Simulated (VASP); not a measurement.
# Hf32HO64 (a cell with a defect) in VASP: single point with PBE

Aim: the single point of Hf32HO64 (a cell with a defect) with PBE.

Program: VASP 6.6.1. These are calculated values, not measurements. Logs are shortened: lines on timing, memory, paths and dates and some standing lists are left out, and cuts for length are marked.

## Step 1: The cell of the first run

The cell holds a defect, 97 atoms: a = 10.196 Å, b = 10.196 Å, c = 10.529 Å, α = 90.00°, β = 90.00°, γ = 90.00°.

## Step 2: Single point, PBE

INCAR reads:

```
SYSTEM = Hf32HO64
ALGO = Normal ; EDIFF = 1E-6
ENCUT = 520 ; GGA = PE
GGA_COMPAT = .False. ; ISIF = 2
ISMEAR = -1 ; LASPH = .True.
LCHARG = .False. ; LREAL = Auto
LWAVE = .False. ; NBANDS = 406
NELECT = 706.0 ; NELM = 120
PREC = Accurate ; SIGMA = 0.01
```

KPOINTS reads:

```
k-points
0
Gamma
  1 1 1
  0 0 0
```

POSCAR reads:

```
Hf32HO64
1.0
    7.2095496100      7.2095496100      0.0000000000
   -7.2095496100      7.2095496100      0.0000000000
    0.0000000000      0.0000000000     10.5294135800
Hf O H
32 64 1
Direct
   -0.0016559686      0.2672850929      0.2363021526
    0.2625986977      0.0026375481      0.2686180666
    0.0101530271      0.0059110272      0.0194811496
    0.2615375556      0.2576677116      0.0084460527
    0.0096783185      0.2280061124      0.7576527884
    0.2357221339     -0.0209137076      0.7473550607
   -0.0112551239      0.0128604747      0.4760359833
    0.2318769103      0.2450038299      0.4965564505
   -0.0104669316      0.7526299589      0.2340922919
    0.2671854257      0.4973943438      0.2669155166
    0.0141246482      0.5009680352     -0.0052137273
    0.2513288293      0.7603968802      0.0057319631
   -0.0041541672      0.7435174567      0.7581102237
    0.2386752370      0.4786872746      0.7400930514
   -0.0105466450      0.5109756824      0.4759048043
    0.2408041635      0.7444542469      0.4961832272
    0.5121418639      0.2820204220      0.2418879756
    0.7348082084      0.0185161402      0.2602328903
    0.5119789630     -0.0036966534      0.0120025468
    0.7612576609      0.2401417105     -0.0089983425
    0.4998052726      0.2338976477      0.7650048233
    0.7592599471      0.0003447376      0.7367598990
    0.4902918213     -0.0131129825      0.5218290494
    0.7332327304      0.2508004156      0.5038539905
    0.4898048922      0.7403296590      0.2411058316
    0.7232840842      0.5229996099      0.2542043676
    0.5125094435      0.4934477284     -0.0165448729
    0.7575015563      0.7366517167     -0.0105182208
    0.4916300507      0.7442912043      0.7674944141
    0.7595551004      0.4951343145      0.7297762137
    0.4890297110      0.4853452533      0.5238974856
    0.7447659408      0.7578554163      0.5065268063
    0.1183802492      0.1332889593      0.3469456018
    0.3713950698      0.3543810100      0.3678984646
    0.1226022401      0.3785977153      0.3933905344
    0.3518771250      0.0971921702      0.4339477543
    0.1364174289      0.4021769744      0.1466612880
    0.3713561126      0.1471354215      0.1797978431
    0.1217314364      0.1503244437      0.1000134853
    0.3859845473      0.3893961793      0.1039630884
    0.1443020528      0.1172903189      0.8577715837
    0.3763504592      0.3788974111      0.8538779056
    0.1269257442      0.3663722584      0.8939231372
    0.3994926425      0.1420552849      0.9291902262
    0.1173836590      0.3484572903      0.6448308045
    0.3883455581      0.0878166611      0.6820277514
    0.1249343441      0.0996860176      0.6049982456
    0.3677500297      0.3454429125      0.6097608971
    0.1268942480      0.6332575905      0.3358263720
    0.3889319440      0.8671228591      0.3586105047
    0.1357952899      0.8872692180      0.4093183186
    0.3766170755      0.6130781615      0.4138472944
    0.1225813181      0.8962830964      0.1585810766
    0.3316109440      0.6512820751      0.1602355143
    0.0923526070      0.6598177542      0.0784557514
    0.3672158483      0.8927533812      0.1072137492
    0.1270052084      0.6120903268      0.8395222987
    0.3612007208      0.8746258133      0.8584167858
    0.1054199938      0.8709939316      0.8993286540
    0.3847832923      0.6363539594      0.9194016062
    0.1356788075      0.8351446837      0.6546031655
    0.3920907764      0.5919724753      0.6724626336
    0.1446186427      0.5901840505      0.5817005967
    0.3808157126      0.8420275184      0.6075532833
    0.6171126134      0.1547222095      0.3532148255
    0.8852595020      0.4140173752      0.3153901369
    0.6307000558      0.3981163506      0.4012756919
    0.8703280648      0.1555482761      0.3923894145
    0.6538606674      0.3788495128      0.1337848932
    0.8759932992      0.1203125006      0.1471889078
    0.6282118788      0.1322123986      0.1044771100
    0.9058646267      0.3511408105      0.0682907204
    0.6348490381      0.1020201598      0.8550595515
    0.8659569660      0.3511983290      0.8221999039
    0.6210507200      0.3504697498      0.8982933993
    0.8870725533      0.1037290338      0.8905860234
    0.6166737093      0.3664608653      0.6530623769
    0.8721441471      0.1382882229      0.6389702660
    0.6220060306      0.1207121146      0.6080668234
    0.8551505003      0.3971857519      0.5683323964
    0.6413502270      0.6780152459      0.3493346746
    0.8912786241      0.9069879135      0.3290789509
    0.6543458965      0.9195082830      0.4273458317
    0.8837068783      0.6590907502      0.3947729951
    0.6116798050      0.8908736530      0.1708841806
    0.8578758908      0.6217105401      0.1419951976
    0.6094076210      0.6351814273      0.0943145761
    0.8774343826      0.8649386505      0.0829517143
    0.6273393560      0.6048419056      0.8420710866
    0.8446507353      0.8471118081      0.8341716075
    0.6015801204      0.8465468599      0.9210448993
    0.8752187402      0.6041866476      0.8898607345
    0.6259254878      0.8637218060      0.6650494733
    0.8845644892      0.6300583630      0.6402947572
    0.6349517892      0.6123395399      0.5900794710
    0.8818162274      0.8885981423      0.5925777707
    0.5063698755      0.5140915876      0.2524927343
```

Potentials or basis: VASP PAW PBE potentials, release 64 (Hf_pv, O, H).

On the command line:

```console
cat potpaw_PBE.64/Hf_pv/POTCAR potpaw_PBE.64/O/POTCAR potpaw_PBE.64/H/POTCAR > POTCAR
mpirun -np 1 vasp_gam > vasp.out
```

OUTCAR:

```text
SYSTEM = Hf32HO64
   EDIFF = 1E-6
   ENCUT = 520
   GGA = PE
   ISIF = 2
   ISMEAR = -1
   LASPH = .True.
   LREAL = Auto
   NELECT = 706.0
   NELM = 120
   PREC = Accurate

 ion  position               nearest neighbor table
   1  0.998  0.267  0.236-  66 2.06  70 2.16  33 2.17  72 2.18  37 2.18  39 2.25  35 2.37  68 2.39
                            11 3.49   3 3.51  15 3.54  20 3.55   4 3.60   7 3.62  10 3.62   8 3.64
   2  0.263  0.003  0.269-  38 2.07  50 2.11  53 2.13  33 2.15  36 2.19  51 2.29  56 2.30  39 2.74
                             8 3.46  23 3.54   7 3.55  25 3.55  16 3.57   3 3.68  19 3.71  12 3.71
   3  0.010  0.006  0.019-  39 2.04  88 2.08  76 2.10  59 2.11  53 2.17  70 2.24  41 2.46   9 3.44
                            20 3.50   1 3.51  12 3.51   5 3.57   4 3.63   2 3.68   6 3.68  28 3.78
   4  0.262  0.258  0.008-  44 2.02  39 2.04  40 2.10  43 2.14  42 2.36  38 2.40  37 2.43  41 2.45
                            27 3.52  21 3.54  11 3.54  17 3.55   1 3.60  14 3.62   3 3.63  10 3.66
   5  0.010  0.228  0.758-  45 2.03  74 2.05  41 2.07  78 2.09  76 2.26  43 2.34  47 2.38   6 3.43
                            22 3.46  14 3.47  20 3.53   8 3.57   3 3.57   7 3.69   4 3.70  11 3.74
   6  0.236  0.979  0.747-  46 2.03  58 2.03  61 2.04  41 2.05  47 2.24  59 2.35  64 2.51  13 3.43
                             5 3.43  23 3.52  12 3.52  29 3.55  16 3.57   3 3.68  21 3.75   8 3.78
   7  0.989  0.013  0.476-  96 2.07  68 2.09  51 2.09  82 2.13  47 2.13  33 2.26  78 2.45   8 3.43
                            18 3.45   2 3.55  24 3.57  22 3.61  32 3.61   1 3.62   9 3.68   5 3.69
   8  0.232  0.245  0.497-  36 2.05  35 2.07  48 2.09  47 2.17  45 2.22  34 2.26  33 2.26   7 3.43
                             2 3.46  14 3.50  10 3.55   5 3.57  31 3.60   1 3.64  15 3.68  23 3.73
   9  0.990  0.753  0.234-  82 2.12  86 2.13  49 2.14  53 2.15  55 2.16  84 2.22  88 2.27  51 2.74
[... 98 lines left out ...]
  84  0.884  0.659  0.395-  15 2.04  32 2.10   9 2.22  26 2.61
  85  0.612  0.891  0.171-  18 2.04  25 2.11  19 2.23  28 2.89
  86  0.858  0.622  0.142-  26 2.07   9 2.13  28 2.24  11 2.54
  87  0.609  0.635  0.094-  27 2.10  28 2.14  25 2.24  26 2.34
  88  0.877  0.865  0.083-  28 2.04   3 2.08   9 2.27  18 2.84
  89  0.627  0.605  0.842-  30 2.11  29 2.13  27 2.21  28 2.44
  90  0.845  0.847  0.834-  13 2.03  22 2.06  28 2.18
  91  0.602  0.847  0.921-  19 2.02  28 2.07  29 2.23
  92  0.875  0.604  0.890-  11 2.08  28 2.09  13 2.34  30 2.34
  93  0.626  0.864  0.665-  22 2.09  29 2.13  32 2.33  23 2.40
  94  0.885  0.630  0.640-  13 2.04  30 2.10  15 2.37  32 2.39
  95  0.635  0.612  0.590-  32 2.06  31 2.09  30 2.28  29 2.73
  96  0.882  0.889  0.593-   7 2.07  32 2.13  22 2.27  13 2.56
  97  0.506  0.514  0.252-  26 2.21  25 2.32  17 2.37

  LATTYP: Found a simple tetragonal cell.
 ALAT       =    10.1958428371
 C/A-ratio  =     1.0327163481

  Lattice vectors:

 A1 = (   7.2095496100,   7.2095496100,   0.0000000000)
 A2 = (  -7.2095496100,   7.2095496100,   0.0000000000)
 A3 = (   0.0000000000,   0.0000000000,  10.5294135800)

Analysis of symmetry for initial positions (statically):
=====================================================================
 Subroutine PRICEL returns:
 Original cell was already a primitive cell.

 Routine SETGRP: Setting up the symmetry group for a
 simple tetragonal supercell.

 Subroutine GETGRP returns: Found  1 space group operations
 (whereof  1 operations were pure point group operations)
 out of a pool of 16 trial point group operations.

The static configuration has the point symmetry C_1 .

Analysis of symmetry for dynamics (positions and initial velocities):
=====================================================================
[... 256 lines left out ...]
   NGXF,Y,Z  is equivalent  to a cutoff of  26.09, 26.09, 25.26 a.u.
 SYSTEM =  Hf32HO64
   PREC   = accura    normal or accurate (medium, high low for compatibility)
   ISTART =      0    job   : 0-new  1-cont  2-samecut
   ICHARG =      2    charge: 1-file 2-atom 10-const
   ISPIN  =      1    spin polarized calculation?
   LNONCOLLINEAR =      F non collinear calculations
   LSORBIT =      F    spin-orbit coupling
   LASPH  =      T    aspherical Exc in radial PAW
   ENCUT  =  520.0 eV  38.22 Ry    6.18 a.u.  18.96 18.96 19.58*2*pi/ulx,y,z
   NELM   =    120;   NELMIN=  2; NELMDL= -5     # of ELM steps
   EDIFF  = 0.1E-05   stopping-criterion for ELM
   LREAL  =      T    real-space projection
   EDIFFG = 0.1E-04   stopping-criterion for IOM
   NSW    =      0    number of steps for IOM
   IBRION =     -1    ionic relax: 0-MD 1-quasi-New 2-CG
   NFREE  =      0    steps in history (QN), initial steepest desc. (CG)
   ISIF   =      2    stress and relaxation
   ISYM   =      2    0-nonsym 1-usesym 2-fastsym
   POTIM  = 0.5000    time-step for ionic-motion
   TEBEG  =    0.0;   TEEND  =   0.0 temperature during run
   PSTRESS=    0.0 pullay stress
   NELECT =     706.0000    total number of electrons
   NUPDOWN=      -1.0000    fix difference up-down
   EMIN   =  10.00;   EMAX   =-10.00  energy-range for DOS
   EFERMI =   0.00;   METHOD = LEGACY
   ISMEAR =    -1;   SIGMA  =   0.01  broadening in eV -4-tet -1-fermi 0-gaus
   EFERMI_NEDOS =   21; number of points for ismear=-14 and -15
   IALGO  =     38    algorithm
   IMIX   =      4    mixing-type and parameters
     AMIX     =   0.40;   BMIX     =  1.00
     AMIX_MAG =   1.60;   BMIX_MAG =  1.00
  volume/ion in A,a.u.               =      11.28        76.15
  Fermi-wavevector in a.u.,A,eV,Ry     =   1.414467  2.672956 27.221418  2.000718
  Thomas-Fermi vector in A             =   2.536006
   LORBIT       =      0    0 simple, 1 ext, 2 COOP (PROOUT), +10 PAW based schemes
   GGA     = PE    functional components
   LHFCALC =     F    Hartree Fock is set to
   AEXX    =    0.0000 exact exchange contribution
   IVDW    =     0    specifies the selected vdW correction
   LEPSILON=     F    determine dielectric tensor
   LRPA    =     F    only Hartree local field effects (RPA)
 non-spin polarized calculation
  energy-cutoff  :      520.00
  volume of cell :     1094.59
 maximum number of plane-waves:     14742
 NGX is ok and might be reduce to    80
   NGX = 37   NGY = 37   NGZ = 39

 number of electron     705.9999994 magnetization

 Free energy of the ion-electron system (eV)
  ---------------------------------------------------
  ext. energy  EPLUGINS =         0.00000000
  ---------------------------------------------------
  free energy    TOTEN  =      -967.40284006 eV

  energy without entropy =     -967.40284006  energy(sigma->0) =     -967.40284006

 E-fermi :   4.0866     XC(G=0): -11.5827

 val. band max:        3.8339577163   @ k =   0.0000   0.0000   0.0000
 cond. band min:       7.6518582195   @ k =   0.0000   0.0000   0.0000
 fundamental gap:      3.8179005032
 Fermi energy:         4.0866131383

 k-point     1 :       0.0000    0.0000    0.0000
  band No.  band energies     occupation
      1     -26.3402      2.00000
      2     -26.3325      2.00000
      3     -26.3265      2.00000
      4     -26.3247      2.00000
      5     -26.3098      2.00000
      6     -26.3033      2.00000
[... 357 lines left out ...]
    364       8.1665      0.00000
    365       8.2048      0.00000
 [bands above 365 left out]

------------------------ aborting loop because EDIFF is reached ----------------------------------------

  FORCE on cell =-STRESS in cart. coord.  units (eV):
  Direction    XX          YY          ZZ          XY          YZ          ZX
  --------------------------------------------------------------------------------------
  -------------------------------------------------------------------------------------
  Total        1.8589682      2.4660625      5.4077840     -2.9056994     -1.2318549      0.9824150
  in kB        2.7210222      3.6096427      7.9155203     -4.2531511     -1.8030995      1.4379875
  external PRESSURE =       4.7487284 kB  Pullay stress =       0.0000000 kB

 VOLUME and BASIS-vectors are now :
 -----------------------------------------------------------------------------
  energy-cutoff  :      520.00
  volume of cell :     1094.59
      direct lattice vectors                 reciprocal lattice vectors
     7.209549610  7.209549610  0.000000000     0.069352460  0.069352460  0.000000000
    -7.209549610  7.209549610  0.000000000    -0.069352460  0.069352460  0.000000000
     0.000000000  0.000000000 10.529413580     0.000000000  0.000000000  0.094972051

 POSITION                                       TOTAL-FORCE (eV/Angst)
 -----------------------------------------------------------------------------------
      5.27061      9.12462      2.48812        -0.011926      0.016044     -0.059332
      1.87420      1.91223      2.82839        -0.000451      0.018663      0.054367
      0.03058      0.11581      0.20513        -0.001253     -0.014270      0.051887
      0.02790      3.74324      0.08893         0.009141      0.001221     -0.003167
     -1.57405      1.71360      7.97764        -0.020710     -0.005607      0.017702
     -5.35932      8.75822      7.86921         0.026918      0.013450     -0.002580
[... 89 lines left out ...]
     -0.04889     12.76389      6.23950        -0.056709     -0.010724     -0.043279
     -0.05567      7.35707      2.65860         0.012342     -0.006733      0.003111
 -----------------------------------------------------------------------------------
    total drift:                                0.026332      0.006112      0.008438

  FREE ENERGIE OF THE ION-ELECTRON SYSTEM (eV)
  ---------------------------------------------------
  free  energy   TOTEN  =      -967.4028400601 eV

  energy  without entropy=     -967.4028400601  energy(sigma->0) =     -967.40284006
```

Wall time 22 min (1 thread of Intel Xeon 8259CL, shared host); peak memory 1.1 GiB.

Results:

| Property | Result |
| --- | --- |
| Free energy | -967.4028 eV |
| Largest force | 0.091 eV/Å |

Forces in eV/Å, atoms in the order of the input:
```
Hf  -0.012  0.016 -0.059
Hf   0.000  0.019  0.054
Hf  -0.001 -0.014  0.052
Hf   0.009  0.001 -0.003
Hf  -0.021 -0.006  0.018
Hf   0.027  0.013 -0.003
Hf   0.027 -0.003 -0.068
Hf   0.015  0.011 -0.029
Hf  -0.008 -0.005 -0.055
Hf  -0.040  0.026  0.003
Hf   0.010  0.006  0.010
Hf   0.034  0.012  0.050
Hf   0.003 -0.011  0.028
Hf   0.021  0.008 -0.024
Hf  -0.003  0.000 -0.039
Hf  -0.014  0.005  0.027
Hf  -0.007 -0.023 -0.005
Hf  -0.011 -0.001  0.035
Hf   0.006  0.003  0.010
Hf  -0.025  0.006  0.020
Hf   0.023 -0.004  0.049
Hf   0.001 -0.030 -0.012
Hf  -0.008  0.003  0.033
Hf  -0.004  0.008  0.012
Hf  -0.003  0.031 -0.019
Hf   0.009  0.024 -0.021
Hf  -0.019  0.008 -0.052
Hf  -0.004  0.014 -0.032
Hf  -0.007 -0.018  0.059
Hf   0.007 -0.012 -0.055
Hf   0.004  0.017  0.075
Hf  -0.007 -0.011 -0.041
O    0.001  0.005  0.027
O   -0.021  0.022 -0.057
O    0.003  0.008  0.031
O   -0.015 -0.039  0.019
O    0.006 -0.003  0.022
O   -0.007  0.005  0.039
O   -0.028 -0.006 -0.050
O    0.056  0.003 -0.016
O   -0.012 -0.030 -0.075
O    0.011 -0.011 -0.014
O   -0.010  0.017  0.024
O   -0.001  0.028  0.032
O    0.060  0.004  0.063
O    0.010 -0.004  0.028
O   -0.017 -0.003 -0.027
O   -0.055  0.011 -0.048
O    0.004 -0.015  0.005
O   -0.015 -0.013 -0.049
O    0.007  0.026  0.038
O    0.005 -0.061  0.025
O   -0.035 -0.010 -0.012
O    0.013  0.019  0.048
O   -0.002 -0.004 -0.023
O    0.019 -0.004 -0.039
O   -0.006 -0.050 -0.042
O    0.006 -0.052 -0.045
O    0.001  0.017  0.019
O    0.012  0.057  0.023
O    0.013  0.007  0.058
O    0.025 -0.029  0.003
O   -0.008  0.002 -0.045
O   -0.020  0.014 -0.032
O    0.001  0.064 -0.057
O    0.025  0.014 -0.004
O   -0.018 -0.015  0.004
O    0.007 -0.044  0.051
O   -0.041 -0.019  0.078
O    0.003  0.014  0.005
O    0.032 -0.003 -0.040
O    0.022 -0.003 -0.021
O    0.000  0.016 -0.044
O    0.011 -0.002 -0.052
O   -0.002 -0.034  0.046
O    0.000  0.045  0.027
O   -0.005  0.012 -0.020
O    0.011 -0.017  0.058
O    0.014  0.008 -0.029
O   -0.044 -0.008 -0.022
O    0.018 -0.023 -0.048
O   -0.020  0.026  0.004
O   -0.002 -0.028  0.025
O    0.021 -0.002  0.035
O   -0.044  0.016  0.025
O   -0.057  0.011  0.032
O    0.023 -0.020  0.009
O    0.056  0.009 -0.037
O   -0.006 -0.022 -0.003
O    0.021 -0.009 -0.034
O    0.003 -0.008  0.033
O   -0.005  0.040  0.032
O   -0.006  0.012  0.012
O   -0.004 -0.007  0.056
O    0.031 -0.004 -0.031
O   -0.057 -0.011 -0.043
H    0.012 -0.007  0.003
```

Caveat: the k points lie up to 0.62 Å⁻¹ apart; the cell carries a net charge on a neutralising background, which shifts energy and pressure; the cell is charged against a uniform background, so pressure and absolute levels hang on convention; spin-orbit coupling is left out, which moves the levels of the heavy elements.
